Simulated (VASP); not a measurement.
Input of a VASP 6.6.1 run:

INCAR

```
SYSTEM = Rb3NbS3
PREC = Accurate
ENCUT = 500
EDIFF = 1E-6
ISMEAR = 0
SIGMA = 0.15
LREAL = .FALSE.
LASPH = .TRUE.
NELM = 120
ALGO = Normal
ISIF = 2
LWAVE = .FALSE.
LCHARG = .TRUE.
GGA = PE
LELF = .TRUE.
LVHAR = .TRUE.
NBANDS = 38
GGA_COMPAT = .FALSE.
```

KPOINTS

```
Automatic mesh
0
G
  3 3 2
  0 0 0
```

The input POSCAR:

```
Rb3NbS3
1.0
    4.5793467537      0.0000000000      0.0000000000
    0.0000000000      4.5793467537      0.0000000000
    0.0000000000      0.0000000000     12.6062930918
Rb Nb S
3 1 3
Direct
    0.5000000000      0.5000000000      0.2545565906
    0.5000000000      0.5000000000      0.7454434094
    0.0000000000      0.0000000000      0.0000000000
    0.0000000000      0.0000000000      0.5000000000
    0.0000000000      0.0000000000      0.3191477102
    0.0000000000      0.0000000000      0.6808522898
    0.5000000000      0.5000000000      0.0000000000
```

Potentials or basis: VASP PAW PBE potentials, release 64 (Rb_sv, Nb_sv, S).

Command:

```sh
$ cat potpaw_PBE.64/Rb_sv/POTCAR potpaw_PBE.64/Nb_sv/POTCAR potpaw_PBE.64/S/POTCAR > POTCAR
$ mpirun -np 1 vasp_std > vasp.out
```

**Question.** Predict the band gap on the k mesh.

**Answer.** Zero (bands 29 and 30 overlap by 0.06 eV).

**Question.** What does it give for the pressure?

**Answer.** 0.1 GPa.

**Question.** Estimate the largest force.

**Answer.** 0.084 eV/Å.

Forces on the atoms (eV/Å):
```
Rb   0.000  0.000 -0.005
Rb   0.000  0.000  0.005
Rb   0.000  0.000  0.000
Nb   0.000  0.000  0.000
S    0.000  0.000  0.084
S    0.000  0.000 -0.084
S    0.000  0.000  0.000
```

Caveat: the k points lie up to 0.46 Å⁻¹ apart.

The PBE single point behind this (7 atoms in its input) needed 2 min of wall time on one MPI rank of Intel Xeon 8481C. The host was shared with other jobs.
